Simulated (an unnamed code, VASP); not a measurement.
Two plane-wave programs on MoSe2

Contents of INCAR:

```
  PREC = Accurate
  ENCUT = 400
  EDIFF = 1E-6
  ISMEAR = 0
  SIGMA = 0.1
  LREAL = F
  LASPH = T
  NELM = 120
  ALGO = Normal
  ISIF = 2
  LWAVE = F
  LCHARG = F
  LDIPOL = T
  IDIPOL = 3
  DIPOL = 0.5 0.5 0.500
  GGA = PE
  IVDW = 12
  NBANDS = 20
  GGA_COMPAT = F
  NELMDL = -8
```

KPOINTS

```
regular mesh
0
Gamma
  15 15 1
```

Contents of POSCAR:

```
MoSe2
1.0
    3.0720000000      0.0000000000      0.0000000000
   -1.5360000000      2.6604300404      0.0000000000
    0.0000000000      0.0000000000     32.0000000000
Mo Se
1 2
Direct
    0.0000000000      0.0000000000      0.5000000000
    0.3333333333      0.6666666667      0.5519062500
    0.6666666667      0.3333333333      0.4480937500
```

Input for the unnamed code:

```yaml
crystal:
  lattice:
    - [3.072, 0.0, 0.0]
    - [-1.536, 2.6604300404, 0.0]
    - [0.0, 0.0, 32.0]
  atoms:
    - { symbol: Mo, position: [0.0, 0.0, 0.5] }
    - { symbol: Se, position: [0.3333333333, 0.6666666667, 0.55190625] }
    - { symbol: Se, position: [0.6666666667, 0.3333333333, 0.44809375] }
  periodic: [true, true, false]
basis:
  ecutwfc: 420
kpoints:
  mp_grid: { grid: [15, 15, 1] }
hamiltonian:
  xc: pbe
  pseudopotentials: { kind: paw, paw: { folder: soft_1 } }
  dispersion: d3bj
scf:
  occupations: { method: gaussian, width: 0.1 }
output:
  forces: true
  stress: true
  eigenvalues: true
  write_density: true
  write_potential: true
  elf: true
  volumetric_format: npy
```

Alike in both runs: task single point; functional PBE; dispersion D3(BJ); k mesh 15 × 15 × 1; occupations gaussian, width 0.1 eV; no spin polarisation.

```csv
,VASP,unnamed code
version,VASP 6.6.1,unnamed code
potentials or method,"VASP PAW PBE potentials, release 64 (Mo_sv, Se)","scalar-relativistic, plane waves, PAW"
plane-wave cutoff (eV),400,420
valence electrons in the cell,26,46
```

The unnamed code gave:

* gap on the k mesh at the Fermi level (eV): none
* rms of the force components (eV/Å): 1.260

Which values does VASP return?

gap on the k mesh at the Fermi level (eV): none; rms of the force components (eV/Å): 1.289.

Atom by atom the forces differ by 0.029 eV/Å (rms over components). A gap of «none» marks a metal or a gap that the smearing closes. VASP's potentials hold 26 valence electrons a cell and the unnamed code's 46, so a difference there can come from the potentials and not from the codes. The unnamed code's warnings: xc potential rough in thin density.

Cost of the runs:

|  | unnamed code | VASP |
| --- | --- | --- |
| wall time | 6.1 s | not given |
| run on | 2 threads | 1 core |
| processor | Intel Xeon 6975P-C (Granite Rapids) | AMD EPYC 7R13 |
| launch command | `dft run input.yaml --threads 2 --pin off --max-ram 6144MiB --backend cpu --events-out ev --progress --plain --runs-dir out` | `mpirun -np 1 vasp_std > vasp.out` |

Each time is that of a single run on a host shared with other jobs, which can slow it. A time includes anything else that the run computed. The unnamed code was a development build.
